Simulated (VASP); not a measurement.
The system is WS2.

```
CELL_PARAMETERS angstrom
3.20106 0.00000 0.00000
-1.60053 2.77220 0.00000
0.00000 0.00000 12.58278
ATOMIC_POSITIONS crystal
W 0.66667 0.33333 0.75000
W 0.33333 0.66667 0.25000
S 0.66667 0.33333 0.37500
S 0.33333 0.66667 0.87500
S 0.66667 0.33333 0.12500
S 0.33333 0.66667 0.62500
```

Base run:

- Program: VASP 6.6.1
- Functional: PBE
- Potentials or basis: VASP PAW PBE potentials, release 64 (W_sv, S)
- Cutoff: 520 eV
- k mesh: 10 × 10 × 3
- Occupations: fermi-dirac, width 0.05 eV
- Spin: no spin polarisation

Its results: band gap on the k mesh 1.15 eV (least direct gap 2.03 eV); pressure -0.9 GPa; largest force 0.207 eV/Å.

Problem. The run is repeated on the same cell with these changes: functional from PBE to RPBE. What comes out?

Solution. Band gap on the k mesh 1.20 eV (least direct gap 2.04 eV); pressure 1.7 GPa; largest force 0.139 eV/Å.

RPBE binds less tightly than PBE, so the same cell stands under more pressure.

Caveats: spin-orbit coupling is left out, which moves the levels of the heavy elements; this functional lacks dispersion, which binds layers or chains, so the pressure and a relaxed spacing across them are unreliable; the PAW data sets were made with another functional, which shifts forces and pressure a little (at least some runs).

A k mesh can miss the band edges.

Wall times with 6 atoms in the input: PBE single point, 82 s; RPBE single point, 1.7 min. They ran on one MPI rank of Intel Xeon Platinum 8259CL (Skylake/Cascade Lake). Launch command: `mpirun -np 1 vasp_std > vasp.out`. This isn't a like-for-like benchmark. The hosts were shared with other jobs, which can slow a run.
